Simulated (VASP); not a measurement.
A run of VASP 6.6.1 is set up as follows.

The input INCAR:

```
PREC = Accurate
ENCUT = 400
EDIFF = 1E-6
ISMEAR = 0
SIGMA = 0.04
LREAL = F
LASPH = T
NELM = 120
ALGO = Normal
ISIF = 2
LWAVE = F
LCHARG = T
LDIPOL = T
IDIPOL = 3
DIPOL = 0.5 0.5 0.419
GGA = PE
IVDW = 13
LELF = T
LVHAR = T
LVACPOTAV = T
NBANDS = 43
GGA_COMPAT = F
NELMDL = -8
```

KPOINTS

```
Automatic mesh
0
Gamma
  6 6 1
```

File POSCAR:

```
PtSe2
1.0
    5.5519237921      3.2054046959      0.0000000000
   -5.5519237921      3.2054046959      0.0000000000
    0.0000000000      0.0000000000     20.8200000000
Se Pt
6 3
Direct
    0.3333330000      0.3333330000      0.3551760436
    0.6698689317      1.0030343321      0.3551780334
    0.0001976729      0.6698941481      0.3551782024
    0.3361159525      1.0008744921      0.4823220364
    0.6649487432      0.6671252188      0.4823245112
    0.0023482849      0.3382877326      0.4823293165
    0.0011336811      0.0020956174      0.4196827322
    0.3344675134      0.6687518967      0.4181152240
    0.6678063722      0.3354290182      0.4187739868
```

Potentials or basis: VASP PAW PBE potentials, release 64 (Se, Pt).

Launch:

```console
$ cat potpaw_PBE.64/Se/POTCAR potpaw_PBE.64/Pt/POTCAR > POTCAR
$ mpirun -np 1 vasp_std > vasp.out
```

Q: Estimate the dispersion energy per atom.

A: -0.340 eV.

Q: What does it give for the largest force?

A: 0.099 eV/Å.

Q: What does it give for the band gap on the k mesh?

A: 1.44 eV.

Forces in eV/Å, atoms in the order of the input:
```
Se  -0.005  0.000 -0.002
Se   0.004 -0.003 -0.002
Se   0.001  0.004 -0.002
Se  -0.057 -0.005  0.039
Se   0.024  0.052  0.039
Se   0.033 -0.047  0.039
Pt   0.000  0.000 -0.099
Pt   0.000  0.000  0.014
Pt   0.000  0.000 -0.026
```

Caveat: spin-orbit coupling is left out, which moves the levels of the heavy elements.

The PBE+D4 single point behind this (9 atoms in its input) took 15 min of wall time on one MPI rank of Intel Xeon Platinum 8375C (Ice Lake). The host was shared with other jobs, which can slow a run.
